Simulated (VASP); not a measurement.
# WS2 (P6_3/mmc) in VASP: a series of runs, part 2 of 2

VASP 6.6.1. Earlier steps stand in the parts before.

## 3. Single point, PBE

This run uses another cell than the first one, of 21.67 Å³/atom.

Input file INCAR:

```
SYSTEM = WS2
  ALGO = Normal
  EDIFF = 1E-6
  ENCUT = 520
  GGA = PE
  ISIF = 2
  ISMEAR = 0
  LASPH = .TRUE.
  LCHARG = .FALSE.
  LREAL = .FALSE.
  LWAVE = .FALSE.
  NBANDS = 35
  NELM = 100
  PREC = Accurate
  SIGMA = 0.02
```

Input file KPOINTS:

```
k-points
0
G
  12 12 2
  0 0 0
```

Input file POSCAR:

```
WS2
1.0
    3.1877788435      0.0000000000      0.0000000000
   -1.5938894217      2.7606974601      0.0000000000
    0.0000000000      0.0000000000     14.7771385978
W S
2 4
Direct
    0.3333333333      0.6666666667      0.2500000000
    0.6666666667      0.3333333333      0.7500000000
    0.3333333333      0.6666666667      0.6436857893
    0.6666666667      0.3333333333      0.1436857893
    0.3333333333      0.6666666667      0.8563142107
    0.6666666667      0.3333333333      0.3563142107
```

Potentials or basis: VASP PAW PBE potentials, release 64 (W_sv, S).

The run is started by

```bash
cat potpaw_PBE.64/W_sv/POTCAR potpaw_PBE.64/S/POTCAR > POTCAR
mpirun -np 1 vasp_std > vasp.out
```

OUTCAR:

```text
SYSTEM = WS2
   EDIFF = 1E-6
   ENCUT = 520
   GGA = PE
   ISIF = 2
   ISMEAR = 0
   LASPH = .TRUE.
   LREAL = .FALSE.
   NELM = 100
   PREC = Accurate

 ion  position               nearest neighbor table
   1  0.333  0.667  0.250-   4 2.42   6 2.42   4 2.42   6 2.42   4 2.42   6 2.42
   2  0.667  0.333  0.750-   3 2.42   5 2.42   3 2.42   5 2.42   3 2.42   5 2.42
   3  0.333  0.667  0.644-   2 2.42   2 2.42   2 2.42
   4  0.667  0.333  0.144-   1 2.42   1 2.42   1 2.42
   5  0.333  0.667  0.856-   2 2.42   2 2.42   2 2.42
   6  0.667  0.333  0.356-   1 2.42   1 2.42   1 2.42

  LATTYP: Found a hexagonal cell.
 ALAT       =     3.1877788435
 C/A-ratio  =     4.6355595301

  Lattice vectors:

 A1 = (   3.1877788435,   0.0000000000,   0.0000000000)
 A2 = (  -1.5938894217,   2.7606974601,   0.0000000000)
 A3 = (   0.0000000000,   0.0000000000,  14.7771385978)

Analysis of symmetry for initial positions (statically):
=====================================================================
 Subroutine PRICEL returns:
 Original cell was already a primitive cell.

 Routine SETGRP: Setting up the symmetry group for a
 hexagonal supercell.

 Subroutine GETGRP returns: Found 24 space group operations
 (whereof 12 operations were pure point group operations)
 out of a pool of 24 trial point group operations.

The static configuration has the point symmetry D_3d.
 The point group associated with its full space group is D_6h.

Analysis of symmetry for dynamics (positions and initial velocities):
=====================================================================
 Subroutine PRICEL returns:
 Original cell was already a primitive cell.

 Routine SETGRP: Setting up the symmetry group for a
 hexagonal supercell.

 Subroutine GETGRP returns: Found 24 space group operations
 (whereof 12 operations were pure point group operations)
 out of a pool of 24 trial point group operations.

The dynamic configuration has the point symmetry D_3d.
 The point group associated with its full space group is D_6h.

 Subroutine INISYM returns: Found 24 space group operations
 (whereof 12 operations are pure point group operations),
 and found     1 'primitive' translations

----------------------------------------------------------------------------------------

                                     Primitive cell

  volume of cell :     130.0461

  direct lattice vectors                    reciprocal lattice vectors
     3.187778843  0.000000000  0.000000000     0.313698048  0.181113652  0.000000000
    -1.593889422  2.760697460  0.000000000     0.000000000  0.362227305  0.000000000
     0.000000000  0.000000000 14.777138598     0.000000000  0.000000000  0.067672100

  length of vectors
     3.187778843  3.187778843 14.777138598     0.362227305  0.362227305  0.067672100

  position of ions in fractional coordinates (direct lattice)
     0.333333333  0.666666667  0.250000000
     0.666666667  0.333333333  0.750000000
     0.333333333  0.666666667  0.643685789
     0.666666667  0.333333333  0.143685789
     0.333333333  0.666666667  0.856314211
     0.666666667  0.333333333  0.356314211

  ion indices of the primitive-cell ions
   primitive index   ion index
[... 35 lines left out ...]
  0.000000  0.000000  0.000000      1.000000
  0.083333  0.000000  0.000000      6.000000
  0.166667  0.000000  0.000000      6.000000
  0.250000  0.000000  0.000000      6.000000
  0.333333  0.000000  0.000000      6.000000
  0.416667  0.000000  0.000000      6.000000
[... 16 lines left out ...]
  0.250000  0.000000  0.500000      6.000000
  0.333333  0.000000  0.500000      6.000000
 [... further k-points ...]
   k-points           NKPTS =     38   k-points in BZ     NKDIM =     38   number of bands    NBANDS=     35
   number of dos      NEDOS =    301   number of ions     NIONS =      6
   total plane-waves  NPLWV =  64512
   dimension x,y,z NGX =    24 NGY =   24 NGZ =  112
   dimension x,y,z NGXF=    48 NGYF=   48 NGZF=  224
   ions per type =               2   4
   NGX,Y,Z   is equivalent  to a cutoff of  12.52, 12.52, 12.60 a.u.
   NGXF,Y,Z  is equivalent  to a cutoff of  25.03, 25.03, 25.20 a.u.
 SYSTEM =  WS2
   PREC   = accura    normal or accurate (medium, high low for compatibility)
   ISTART =      0    job   : 0-new  1-cont  2-samecut
   ICHARG =      2    charge: 1-file 2-atom 10-const
   ISPIN  =      1    spin polarized calculation?
   LNONCOLLINEAR =      F non collinear calculations
   LSORBIT =      F    spin-orbit coupling
   LASPH  =      T    aspherical Exc in radial PAW
   ENCUT  =  520.0 eV  38.22 Ry    6.18 a.u.   5.93  5.93 27.48*2*pi/ulx,y,z
   NELM   =    100;   NELMIN=  2; NELMDL= -5     # of ELM steps
   EDIFF  = 0.1E-05   stopping-criterion for ELM
   LREAL  =      F    real-space projection
   EDIFFG = 0.1E-04   stopping-criterion for IOM
   NSW    =      0    number of steps for IOM
   IBRION =     -1    ionic relax: 0-MD 1-quasi-New 2-CG
   NFREE  =      0    steps in history (QN), initial steepest desc. (CG)
   ISIF   =      2    stress and relaxation
   ISYM   =      2    0-nonsym 1-usesym 2-fastsym
   POTIM  = 0.5000    time-step for ionic-motion
   TEBEG  =    0.0;   TEEND  =   0.0 temperature during run
   PSTRESS=    0.0 pullay stress
   NELECT =      52.0000    total number of electrons
   NUPDOWN=      -1.0000    fix difference up-down
   EMIN   =  10.00;   EMAX   =-10.00  energy-range for DOS
   EFERMI =   0.00;   METHOD = LEGACY
   ISMEAR =     0;   SIGMA  =   0.02  broadening in eV -4-tet -1-fermi 0-gaus
   EFERMI_NEDOS =   21; number of points for ismear=-14 and -15
   IALGO  =     38    algorithm
   IMIX   =      4    mixing-type and parameters
     AMIX     =   0.40;   BMIX     =  1.00
     AMIX_MAG =   1.60;   BMIX_MAG =  1.00
  volume/ion in A,a.u.               =      21.67       146.27
  Fermi-wavevector in a.u.,A,eV,Ry     =   1.206082  2.279164 19.791494  1.454634
  Thomas-Fermi vector in A             =   2.341760
   LORBIT       =      0    0 simple, 1 ext, 2 COOP (PROOUT), +10 PAW based schemes
   GGA     = PE    functional components
   LHFCALC =     F    Hartree Fock is set to
   AEXX    =    0.0000 exact exchange contribution
   IVDW    =     0    specifies the selected vdW correction
   LEPSILON=     F    determine dielectric tensor
   LRPA    =     F    only Hartree local field effects (RPA)
 non-spin polarized calculation
 Gauss-broadening in eV      SIGMA  =   0.02
  energy-cutoff  :      520.00
  volume of cell :      130.05
 maximum number of plane-waves:      3526
 NGX is ok and might be reduce to    24
   NGX = 11   NGY = 11   NGZ = 55

 number of electron      52.0000004 magnetization

 Free energy of the ion-electron system (eV)
  ---------------------------------------------------
  ext. energy  EPLUGINS =         0.00000000
  ---------------------------------------------------
  free energy    TOTEN  =       -47.36388980 eV

  energy without entropy =      -47.36388980  energy(sigma->0) =      -47.36388980

 E-fermi :   4.8431     XC(G=0):  -9.5394

 val. band max:        4.7546534802   @ k =   0.0000   0.0000   0.0000
 cond. band min:       6.3858193914   @ k =   0.3333   0.3333   0.0000
 fundamental gap:      1.6311659112
 Fermi energy:         4.8430635403

 k-point     1 :       0.0000    0.0000    0.0000
  band No.  band energies     occupation
      1     -69.4684      2.00000
      2     -69.4684      2.00000
      3     -33.6964      2.00000
      4     -33.6964      2.00000
      5     -33.5525      2.00000
      6     -33.5525      2.00000
[... 901 lines left out ...]
     34       9.0117      0.00000
     35      11.2200      0.00000

 [... further k-points ...]

------------------------ aborting loop because EDIFF is reached ----------------------------------------

  FORCE on cell =-STRESS in cart. coord.  units (eV):
  Direction    XX          YY          ZZ          XY          YZ          ZX
  --------------------------------------------------------------------------------------
  -------------------------------------------------------------------------------------
  Total       -0.0250547     -0.0250547     -0.0191805     -0.0000000      0.0000000      0.0000000
  in kB       -0.3086755     -0.3086755     -0.2363054     -0.0000000      0.0000000      0.0000000
  external PRESSURE =      -0.2845522 kB  Pullay stress =       0.0000000 kB

 VOLUME and BASIS-vectors are now :
 -----------------------------------------------------------------------------
  energy-cutoff  :      520.00
  volume of cell :      130.05
      direct lattice vectors                 reciprocal lattice vectors
     3.187778843  0.000000000  0.000000000     0.313698048  0.181113652  0.000000000
    -1.593889422  2.760697460  0.000000000     0.000000000  0.362227305  0.000000000
     0.000000000  0.000000000 14.777138598     0.000000000  0.000000000  0.067672100

 POSITION                                       TOTAL-FORCE (eV/Angst)
 -----------------------------------------------------------------------------------
     -0.00000      1.84046      3.69428        -0.000000      0.000000     -0.000000
      1.59389      0.92023     11.08285         0.000000     -0.000000     -0.000000
     -0.00000      1.84046      9.51183         0.000000     -0.000000     -0.003717
      1.59389      0.92023      2.12326        -0.000000      0.000000     -0.003717
     -0.00000      1.84046     12.65387        -0.000000     -0.000000      0.003717
      1.59389      0.92023      5.26530        -0.000000      0.000000      0.003717
 -----------------------------------------------------------------------------------
    total drift:                                0.000000     -0.000000      0.000000

  FREE ENERGIE OF THE ION-ELECTRON SYSTEM (eV)
  ---------------------------------------------------
  free  energy   TOTEN  =       -47.3638897992 eV

  energy  without entropy=      -47.3638897992  energy(sigma->0) =      -47.36388980
```

Wall time 2 min (1 thread of AMD EPYC 9R45 (Zen 5), shared host); peak memory 0.28 GiB.

Results:

* Free energy: -47.3639 eV
* Pressure: 0.0 GPa
* Largest force: 0.004 eV/Å
* Band gap on the k mesh: 1.63 eV (least direct gap 1.80 eV)

Forces in eV/Å, atoms in the order of the input:
```
W    0.000  0.000  0.000
W    0.000  0.000  0.000
S    0.000  0.000 -0.004
S    0.000  0.000 -0.004
S    0.000  0.000  0.004
S    0.000  0.000  0.004
```

Levels at points of the mesh, in eV from the valence-band top:
```
           k point  band 24  band 25  band 26  band 27  band 28  band 29
(0.00, 0.00, 0.00)    -1.80    -0.43     0.00     2.69     2.69     2.69
(0.50, 0.00, 0.00)    -1.45    -1.12    -1.10     2.65     2.65     3.07
(0.00, 0.00, 0.50)    -1.80    -0.18    -0.18     2.69     2.69     2.69
(0.50, 0.00, 0.50)    -1.46    -1.11    -1.11     2.65     2.65     3.10
```

Caveat: spin-orbit coupling is left out, which moves the levels of the heavy elements; this functional lacks dispersion, which binds layers or chains, so the pressure and a relaxed spacing across them are unreliable. PBE gaps usually lie below the measured ones, often by a third to a half.

## 4. Single point, PBE

Input file INCAR:

```
ALGO = Normal
EDIFF = 1E-7
ENCUT = 520
GGA = PE
ISIF = 2
ISMEAR = 0
LASPH = True
LCHARG = False
LREAL = False
LWAVE = False
NBANDS = 64
NELM = 100
PREC = Accurate
SIGMA = 0.1
```

Input file KPOINTS:

```
k-points
0
Gamma
  4 4 1
```

Input file POSCAR:

```
WS2
1.0
    1.5938894217     -2.7606974601      0.0000000000
   -4.7816682652     -2.7606974600      0.0000000000
    0.0000000000      0.0000000000    -14.7771385978
W S
4 8
Direct
    0.5000000000      0.8333333333      0.7500000000
    1.0000000000      0.3333333333      0.7500000000
    1.0000000000      0.6666666667      0.2500000000
    0.5000000000      0.1666666667      0.2500000000
    0.5000000000      0.8333333333      0.3563142107
    1.0000000000      0.3333333333      0.3563142107
    1.0000000000      0.6666666667      0.8563142107
    0.5000000000      0.1666666667      0.8563142107
    0.5000000000      0.8333333333      0.1436857893
    1.0000000000      0.3333333333      0.1436857893
    1.0000000000      0.6666666667      0.6436857893
    0.5000000000      0.1666666667      0.6436857893
```

The run is started by

```bash
cat potpaw_PBE.64/W_sv/POTCAR potpaw_PBE.64/S/POTCAR > POTCAR
mpirun -np 1 vasp_std > vasp.out
```

It took 2 min on 1 thread of AMD EPYC 9R45 (Zen 5), shared host; peak memory 0.34 GiB.

The run converged. Its results:

```
Free energy            : -94.7945 eV
Pressure               : -0.1 GPa
Largest force          : 0.029 eV/Å
Band gap on the k mesh : 1.82 eV
```

Forces on the atoms (eV/Å):
```
W    0.025  0.014  0.000
W    0.025  0.014  0.000
W   -0.025 -0.014  0.000
W   -0.025 -0.014  0.000
S    0.012  0.007  0.015
S    0.012  0.007  0.015
S   -0.012 -0.007  0.015
S   -0.012 -0.007  0.015
S    0.012  0.007 -0.015
S    0.012  0.007 -0.015
S   -0.012 -0.007 -0.015
S   -0.012 -0.007 -0.015
```

Levels at points of the mesh, in eV from the valence-band top:
```
           k point  band 49  band 50  band 51  band 52  band 53  band 54  band 55  band 56
(0.00, 0.00, 0.00)    -1.11    -1.10    -0.43     0.00     2.65     2.66     2.69     2.69
(0.50, 0.00, 0.00)    -0.78    -0.78    -0.77    -0.77     2.14     2.14     2.33     2.33
(0.00, 0.50, 0.00)    -1.06    -1.06    -1.01    -1.01     1.94     1.94     2.34     2.34
(0.50, 0.50, 0.00)    -1.12    -1.12    -1.10    -1.10     2.65     2.65     2.66     2.66
```

Caveat: the k points lie up to 0.49 Å⁻¹ apart; spin-orbit coupling is left out, which moves the levels of the heavy elements; this functional lacks dispersion, which binds layers or chains, so the pressure and a relaxed spacing across them are unreliable. PBE gaps usually lie below the measured ones, often by a third to a half.

## 5. The runs side by side

| task | cell | k mesh | cutoff (eV) | smearing | gap on the mesh (eV) | pressure (GPa) | largest force (eV/Å) |
| --- | --- | --- | --- | --- | --- | --- | --- |
| relaxation of cell and atoms | relaxed from a = 3.180, b = 3.180, c = 12.500 Å, angles 90.0, 90.0, 120.0°, 6 atoms, atomic positions A | 6 × 6 × 2 | 600 | gaussian 0.1 eV | 1.50 | -0.1 | 0.02 |
| single point | a = 3.188, b = 3.188, c = 14.777 Å, angles 90.0, 90.0, 120.0°, 6 atoms, atomic positions B | 12 × 12 × 2 | 520 | gaussian 0.02 eV | 1.63 | 0.0 | - |
| single point | a = 3.188, b = 5.521, c = 14.777 Å, 12 atoms, atomic positions C | 4 × 4 × 1 | 520 | gaussian 0.1 eV | 1.82 | -0.1 | 0.03 |

Alike in all rows: level PBE; potentials or basis VASP PAW PBE potentials, release 64 (W_sv, S); no spin polarisation.

Caveats: some runs use coarse meshes; spin-orbit coupling is left out, which moves the levels of the heavy elements; this functional lacks dispersion, which binds layers or chains, so the pressure and a relaxed spacing across them are unreliable.

Total energies depend on the potentials used, so only differences within one code and one set of settings carry meaning.
